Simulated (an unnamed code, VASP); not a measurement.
**One calculation of CsAsF6, two programs**

```xyz
8
Lattice="5.1671 0.0000 0.0000 -0.5877 5.1335 0.0000 -0.5877 -0.6588 5.0911" Properties=species:S:1:pos:R:3 pbc="T T T"
Cs    1.9959    2.2374    2.5455
As    0.0000    0.0000    0.0000
F     0.2757    0.8065    4.6957
F     0.7699    4.6100    0.9653
F    -0.5008    3.6829    3.6886
F     3.2218   -0.1353    4.1258
F     3.7160    3.6682    0.3953
F     4.4925    0.7918    1.4025
```

Alike in both runs: task single point; functional LDA; k mesh 3 × 3 × 3; no spin polarisation.

|  | VASP | unnamed code |
| --- | --- | --- |
| version | VASP 6.6.1 | unnamed code |
| potentials or method | VASP PAW LDA potentials, release 64 (Cs_sv, As, F), cutoff 600 eV | plane waves, PAW |
| occupations | gaussian, width 0.01 eV | fixed |
| valence electrons in the cell | 56 | 66 |

VASP gave:

```
gap on the k mesh at the Fermi level (eV) : 5.53
```

Question: Which values does the unnamed code return?

Answer: gap on the k mesh at the Fermi level (eV): 5.57.

LDA's correlation is that of Perdew and Zunger in VASP and of Perdew and Wang (1992) in the unnamed code. VASP's potentials hold 56 valence electrons a cell and the unnamed code's 66, so a difference there can come from the potentials and not from the codes.

Spin-orbit coupling is off throughout.
